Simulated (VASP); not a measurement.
# Ti3Se (P-6m2) in VASP: a series of runs

The runs below take Ti3Se through single point, with PBEsol.

Everything below comes from runs of VASP 6.6.1. Logs are shortened: lines on timing, memory, paths and dates and some standing lists are left out, and cuts for length are marked.

## 1. The cell of the first run

It takes space group P-6m2 (No. 187, hexagonal). Conventional cell: a = 3.197 Å, b = 3.197 Å, c = 7.943 Å, α = 90.00°, β = 90.00°, γ = 120.00°. Se (site symmetry -6m2) has 6 Ti at 2.58 Å and 6 Se at 3.20 Å within 3.4 Å. Within 3.8 Å of Ti (site symmetry -6m2) lie 12 Ti at 2.85 to 3.20 Å. Within 3.4 Å of Ti (site symmetry 3m) lie 3 Se at 2.58 Å and 9 Ti at 2.85 to 3.20 Å.

## 2. Single point, PBEsol, non-collinear spin, zero start, spin-orbit coupling

INCAR reads:

```
SYSTEM = Ti3Se
  PREC = Accurate
  ENCUT = 520
  EDIFF = 1E-6
  ISMEAR = -1
  SIGMA = 0.05
  LREAL = .False.
  LASPH = .True.
  NELM = 150
  ALGO = Normal
  ISIF = 2
  LWAVE = .False.
  LCHARG = .False.
  MAGMOM = 0 0 0 0 0 0 0 0 0 0 0 0
  LORBIT = 11
  LSORBIT = .True.
  GGA_COMPAT = .False.
  LORBMOM = .True.
  LMAXMIX = 4
  GGA = PS
  NBANDS = 56
```

KPOINTS reads:

```
Automatic mesh
0
Gamma
  10 10 4
  0 0 0
```

POSCAR reads:

```
Ti3Se
1.0
    3.1974455988      0.0000000000      0.0000000000
   -1.5987227994      2.7690691158      0.0000000000
    0.0000000000      0.0000000000      7.9427450000
Se Ti
1 3
Direct
    0.0000000000      0.0000000000      0.0000000000
    0.6666666667      0.3333333333      0.5000000000
    0.3333333333      0.6666666667      0.7729020000
    0.3333333333      0.6666666667      0.2270980000
```

Potentials or basis: VASP PAW PBE potentials, release 64 (Se, Ti_sv).

Run with:

```sh
> cat potpaw_PBE.64/Se/POTCAR potpaw_PBE.64/Ti_sv/POTCAR > POTCAR
> mpirun -np 1 vasp_ncl > vasp.out
```

OUTCAR:

```text
SYSTEM = Ti3Se
   PREC = Accurate
   ENCUT = 520
   EDIFF = 1E-6
   ISMEAR = -1
   LREAL = .False.
   LASPH = .True.
   NELM = 150
   ISIF = 2
   LORBIT = 11
   LSORBIT = .True.
   GGA = PS

 ion  position               nearest neighbor table
   1  0.000  0.000  0.000-   3 2.58   4 2.58   3 2.58   4 2.58   3 2.58   4 2.58
   2  0.667  0.333  0.500-   3 2.85   4 2.85   3 2.85   4 2.85   3 2.85   4 2.85
   3  0.333  0.667  0.773-   1 2.58   1 2.58   1 2.58   2 2.85   2 2.85   2 2.85
   4  0.333  0.667  0.227-   1 2.58   1 2.58   1 2.58   2 2.85   2 2.85   2 2.85

  LATTYP: Found a hexagonal cell.
 ALAT       =     3.1974455988
 C/A-ratio  =     2.4840907389

  Lattice vectors:

 A1 = (   3.1974455988,   0.0000000000,   0.0000000000)
 A2 = (  -1.5987227994,   2.7690691158,   0.0000000000)
 A3 = (   0.0000000000,   0.0000000000,   7.9427450000)

Analysis of symmetry for initial positions (statically):
=====================================================================
 Subroutine PRICEL returns:
 Original cell was already a primitive cell.

 Routine SETGRP: Setting up the symmetry group for a
 hexagonal supercell.

 Subroutine GETGRP returns: Found 12 space group operations
 (whereof 12 operations were pure point group operations)
 out of a pool of 24 trial point group operations.

The static configuration has the point symmetry D_3h.

Analysis of symmetry for dynamics (positions and initial velocities):
=====================================================================
 Subroutine PRICEL returns:
 Original cell was already a primitive cell.

 Routine SETGRP: Setting up the symmetry group for a
 hexagonal supercell.

 Subroutine GETGRP returns: Found 12 space group operations
 (whereof 12 operations were pure point group operations)
 out of a pool of 24 trial point group operations.

The dynamic configuration has the point symmetry D_3h.

Analysis of structural, dynamic, and magnetic symmetry:
=====================================================================
 Subroutine PRICEL returns:
 Original cell was already a primitive cell.

 Routine SETGRP: Setting up the symmetry group for a
 hexagonal supercell.

 Subroutine GETGRP returns: Found 12 space group operations
 (whereof 12 operations were pure point group operations)
 out of a pool of 24 trial point group operations.

The overall configuration has the point symmetry D_3h.

 Subroutine INISYM returns: Found 12 space group operations
 (whereof 12 operations are pure point group operations),
 and found     1 'primitive' translations

----------------------------------------------------------------------------------------

                                     Primitive cell

  volume of cell :      70.3247

  direct lattice vectors                    reciprocal lattice vectors
     3.197445599  0.000000000  0.000000000     0.312749653  0.180566096  0.000000000
    -1.598722799  2.769069116  0.000000000     0.000000000  0.361132192  0.000000000
     0.000000000  0.000000000  7.942745000     0.000000000  0.000000000  0.125901058

  length of vectors
     3.197445599  3.197445599  7.942745000     0.361132192  0.361132192  0.125901058

  position of ions in fractional coordinates (direct lattice)
     0.000000000  0.000000000  0.000000000
     0.666666667  0.333333333  0.500000000
     0.333333333  0.666666667  0.772902000
     0.333333333  0.666666667  0.227098000

  ion indices of the primitive-cell ions
   primitive index   ion index
                 1           1
                 2           2
                 3           3
                 4           4

----------------------------------------------------------------------------------------

 KPOINTS: Automatic mesh

Automatic generation of k-mesh.
 Grid dimensions read from file:
 generate k-points for:   10   10    4

 Generating k-lattice:

  Cartesian coordinates                     Fractional coordinates (reciprocal lattice)
     0.031274965  0.018056610  0.000000000     0.100000000 -0.000000000  0.000000000
     0.000000000  0.036113219  0.000000000     0.000000000  0.100000000  0.000000000
     0.000000000  0.000000000  0.031475265     0.000000000  0.000000000  0.250000000

[... 105 lines left out ...]

 E-fermi :   7.9268     XC(G=0): -11.4814

 val. band max:        7.9257043818   @ k =   0.1000   0.1000   0.0000
 cond. band min:       7.9305922792   @ k =  -0.3000  -0.2000   0.0000
 fundamental gap:      0.0048878974
 Fermi energy:         7.9267612604

 k-point     1 :       0.0000    0.0000    0.0000
  band No.  band energies     occupation
      1     -48.8741      1.00000
      2     -48.8741      1.00000
      3     -48.8527      1.00000
      4     -48.8527      1.00000
      5     -48.7051      1.00000
      6     -48.7051      1.00000
[... 1357 lines left out ...]
     53       9.3292      0.00000
     54       9.3298      0.00000

 [... further k-points ...]

 [bands above 54 left out]

------------------------ aborting loop because EDIFF is reached ----------------------------------------

  FORCE on cell =-STRESS in cart. coord.  units (eV):
  Direction    XX          YY          ZZ          XY          YZ          ZX
  --------------------------------------------------------------------------------------
  -------------------------------------------------------------------------------------
  Total       -1.8566165     -1.8566165     -2.0085918      0.0000000     -0.0000000      0.0000000
  in kB      -42.2985225    -42.2985225    -45.7609127      0.0000000     -0.0000000      0.0000000
  external PRESSURE =     -43.4526525 kB  Pullay stress =       0.0000000 kB

 VOLUME and BASIS-vectors are now :
 -----------------------------------------------------------------------------
  energy-cutoff  :      520.00
  volume of cell :       70.32
      direct lattice vectors                 reciprocal lattice vectors
     3.197445599  0.000000000  0.000000000     0.312749653  0.180566096  0.000000000
    -1.598722799  2.769069116  0.000000000     0.000000000  0.361132192  0.000000000
     0.000000000  0.000000000  7.942745000     0.000000000  0.000000000  0.125901058

 POSITION                                       TOTAL-FORCE (eV/Angst)
 -----------------------------------------------------------------------------------
      0.00000      0.00000      0.00000         0.000000      0.000000      0.000000
      1.59872      0.92302      3.97137        -0.000000      0.000000      0.000000
     -0.00000      1.84605      6.13896         0.000000      0.000000      0.068921
     -0.00000      1.84605      1.80378         0.000000     -0.000000     -0.068921
 -----------------------------------------------------------------------------------
    total drift:                                0.000000     -0.000000      0.000000

  FREE ENERGIE OF THE ION-ELECTRON SYSTEM (eV)
  ---------------------------------------------------
  free  energy   TOTEN  =       -30.9453086638 eV

  energy  without entropy=      -30.9214442738  energy(sigma->0) =      -30.93337647

 orbital moment (x)

 # of ion     p       d       tot
 ----------------------------------------
  1         0.000   0.000   0.000
  2        -0.000  -0.000  -0.000
  3         0.000   0.000   0.000
  4        -0.000  -0.000  -0.000
 ----------------------------------------
           -0.000  -0.000  -0.000

 orbital moment (y)

 # of ion     p       d       tot
 ----------------------------------------
  1         0.000  -0.000   0.000
  2         0.000   0.000   0.000
  3        -0.000  -0.000  -0.000
  4         0.000  -0.000  -0.000
 ----------------------------------------
            0.000  -0.000  -0.000

 orbital moment (z)

 # of ion     p       d       tot
 ----------------------------------------
  1         0.000   0.000   0.000
  2         0.000   0.000   0.000
  3         0.000  -0.000  -0.000
  4         0.000   0.000   0.000
 ----------------------------------------
            0.000   0.000   0.000

 Spin-Orbit-Coupling matrix elements

 Ion:    1  E_soc:     -0.0369584
 l=   1
     0.0000000    -0.0060191    -0.0064281
    -0.0060191     0.0000000    -0.0060191
    -0.0064281    -0.0060191     0.0000000
 l=   2
     0.0000000    -0.0000002     0.0000000    -0.0000002    -0.0000094
    -0.0000002     0.0000000    -0.0000029     0.0000031    -0.0000002
     0.0000000    -0.0000029     0.0000000    -0.0000029     0.0000000
    -0.0000002     0.0000031    -0.0000029     0.0000000    -0.0000002
    -0.0000094    -0.0000002     0.0000000    -0.0000002     0.0000000
 l=   3
     0.0000000     0.0000000     0.0000000     0.0000000     0.0000000     0.0000000     0.0000000
     0.0000000     0.0000000     0.0000000     0.0000000     0.0000000     0.0000000     0.0000000
     0.0000000     0.0000000     0.0000000     0.0000000     0.0000000     0.0000000     0.0000000
     0.0000000     0.0000000     0.0000000     0.0000000     0.0000000     0.0000000     0.0000000
[... 49 lines left out ...]
 l=   2
     0.0000000    -0.0000269     0.0000000    -0.0000269    -0.0001409
    -0.0000269     0.0000000    -0.0000762    -0.0000265    -0.0000269
     0.0000000    -0.0000762     0.0000000    -0.0000762     0.0000000
    -0.0000269    -0.0000265    -0.0000762     0.0000000    -0.0000269
    -0.0001409    -0.0000269     0.0000000    -0.0000269     0.0000000
 l=   3
     0.0000000     0.0000000     0.0000000     0.0000000     0.0000000     0.0000000     0.0000000
     0.0000000     0.0000000     0.0000000     0.0000000     0.0000000     0.0000000     0.0000000
     0.0000000     0.0000000     0.0000000     0.0000000     0.0000000     0.0000000     0.0000000
     0.0000000     0.0000000     0.0000000     0.0000000     0.0000000     0.0000000     0.0000000
     0.0000000     0.0000000     0.0000000     0.0000000     0.0000000     0.0000000     0.0000000
     0.0000000     0.0000000     0.0000000     0.0000000     0.0000000     0.0000000     0.0000000
     0.0000000     0.0000000     0.0000000     0.0000000     0.0000000     0.0000000     0.0000000

 total charge

# of ion       s       p       d       tot
------------------------------------------
    1        1.442   2.461   0.080   3.984
    2        2.235   6.114   1.807  10.156
    3        2.196   6.125   1.904  10.224
    4        2.196   6.125   1.904  10.224
--------------------------------------------------
tot          8.069  20.825   5.695  34.589

 magnetization (x)

# of ion       s       p       d       tot
------------------------------------------
    1        0.000   0.000   0.000   0.000
    2        0.000   0.000   0.000   0.000
    3       -0.000   0.000   0.000  -0.000
    4        0.000   0.000   0.000   0.000
--------------------------------------------------
tot         -0.000   0.000   0.000  -0.000

 magnetization (y)

# of ion       s       p       d       tot
------------------------------------------
    1        0.000   0.000   0.000   0.000
    2        0.000  -0.000   0.000   0.000
    3        0.000  -0.000   0.000   0.000
    4       -0.000   0.000  -0.000  -0.000
--------------------------------------------------
tot         -0.000  -0.000   0.000  -0.000

 magnetization (z)

# of ion       s       p       d       tot
------------------------------------------
    1        0.000   0.000  -0.000  -0.000
    2        0.000  -0.000  -0.000  -0.000
    3       -0.000  -0.000  -0.000  -0.000
    4       -0.000  -0.000  -0.000  -0.000
--------------------------------------------------
tot         -0.000  -0.000  -0.000  -0.000
```

It took 4.6 min on 1 thread of Intel Xeon 6975P-C (Granite Rapids), shared host; peak memory 0.54 GiB.

Results:

```
Free energy                                           : -30.9453 eV
Pressure                                              : -4.3 GPa
Largest force                                         : 0.069 eV/Å
Net moment                                            : 0.00 μB per cell
Valence electrons inside the program's atomic spheres : Se 3.98; Ti 10.16, 10.22 (each value once)
```

Forces on the atoms (eV/Å):
```
Se   0.000  0.000  0.000
Ti   0.000  0.000  0.000
Ti   0.000  0.000  0.069
Ti   0.000  0.000 -0.069
```

Moments on the atoms (μB; x, y, z):
```
Se  0.00 0.00 0.00
Ti  0.00 0.00 0.00
Ti  0.00 0.00 0.00
Ti  0.00 0.00 0.00
```

Caveat: the cell stands under tension; the PAW data sets were made with another functional, which shifts forces and pressure a little.

## 3. Single point, PBEsol

INCAR reads:

```
PREC = Accurate
ENCUT = 520
EDIFF = 1E-6
ISMEAR = -1
SIGMA = 0.03
LREAL = F
LASPH = T
NELM = 80
ALGO = Normal
ISIF = 2
LWAVE = F
LCHARG = F
GGA = PS
NBANDS = 29
```

KPOINTS reads:

```
regular mesh
0
Gamma
  6 6 2
```

POSCAR is that of step 2.

Potentials or basis: VASP PAW PBE potentials, release 64 (Se, Ti_sv).

Run with:

```sh
> cat potpaw_PBE.64/Se/POTCAR potpaw_PBE.64/Ti_sv/POTCAR > POTCAR
> mpirun -np 1 vasp_std > vasp.out
```

It took 18 s on 1 thread of Intel Xeon Platinum 8488C (Sapphire Rapids), shared host; peak memory 0.18 GiB.

The run converged. Its results:

- Free energy: -30.8894 eV
- Pressure: -4.3 GPa
- Largest force: 0.099 eV/Å
- Band gap on the k mesh: zero (bands 21 and 22 overlap by 0.66 eV)

Forces in eV/Å, atoms in the order of the input:
```
Se   0.000  0.000  0.000
Ti   0.000  0.000  0.000
Ti   0.000  0.000  0.099
Ti   0.000  0.000 -0.099
```

Stress tensor (GPa, compression positive):
```
-4.05  0.00  0.00
 0.00 -4.05  0.00
 0.00  0.00 -4.85
```

Levels at points of the mesh, in eV from the Fermi level:
| k point | band 17 | band 18 | band 19 | band 20 | band 21 | band 22 | band 23 | band 24 | band 25 | band 26 |
| --- | --- | --- | --- | --- | --- | --- | --- | --- | --- | --- |
| (0.00, 0.00, 0.00) | -1.28 | -1.28 | -0.12 | 0.19 | 0.19 | 0.32 | 0.32 | 0.95 | 1.07 | 1.43 |
| (0.50, 0.00, 0.00) | -2.08 | -1.77 | -1.54 | -0.63 | -0.42 | 0.21 | 0.83 | 0.85 | 2.32 | 2.51 |
| (0.00, 0.00, 0.50) | -1.36 | -1.36 | -0.60 | 0.42 | 0.42 | 0.59 | 0.64 | 0.64 | 1.04 | 1.04 |
| (0.50, 0.00, 0.50) | -2.04 | -1.54 | -1.48 | -0.88 | -0.84 | 0.62 | 0.87 | 1.03 | 1.24 | 2.55 |

Caveat: the k points lie up to 0.40 Å⁻¹ apart, too coarse for converged energies and pressures of a metal; the PAW data sets were made with another functional, which shifts forces and pressure a little.

The gap in the log of VASP goes by the Fermi energy; the results here count the filled bands.